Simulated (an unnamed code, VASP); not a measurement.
## Cr: VASP beside the unnamed code

```
CELL_PARAMETERS angstrom
4.02837 0.00000 0.00000
-2.01419 3.48867 0.00000
0.00000 0.00000 16.00000
ATOMIC_POSITIONS crystal
Cr 0.00000 0.00000 0.50000
```

Alike in both runs: task single point; functional PBE; k mesh 10 × 10 × 1; occupations fermi-dirac, width 0.08 eV; collinear spin.

```csv
,VASP,unnamed code
version,VASP 6.6.1,unnamed code
potentials or method,"VASP PAW PBE potentials, release 64 (Cr_pv), cutoff 520 eV","all-electron LAPW, scalar-relativistic"
```

The unnamed code gave:

```
net moment per atom (μB)                                      : 5.23
size of the moment on the site where the two differ most (μB) : 5.03
```

Problem. What did VASP give for the same quantities?

Solution. net moment per atom (μB): 5.23; size of the moment on the site where the two differ most (μB): 4.33.

Site moments also hang on the region over which each program counts them. The unnamed code ran all-electron here, and VASP with PAW potentials. The unnamed code's warnings: slab cell height set.

How long it took:

|  | VASP | unnamed code |
| --- | --- | --- |
| wall time | not given | 9.3 s |
| run on | 1 core | 2 threads |
| processor | Intel Xeon Platinum 8488C (Sapphire Rapids) | Intel Xeon Platinum 8259CL (Skylake/Cascade Lake) |
| launch command | `mpirun -np 1 vasp_std > vasp.out` | `dft run input.yaml --threads 2 --pin off --max-ram 6144MiB --backend cpu --events-out ev --progress --plain --runs-dir out` |

Each time is that of a single run on a host shared with other jobs, which can slow it. A time includes anything else that the run computed. The unnamed code was a development build.
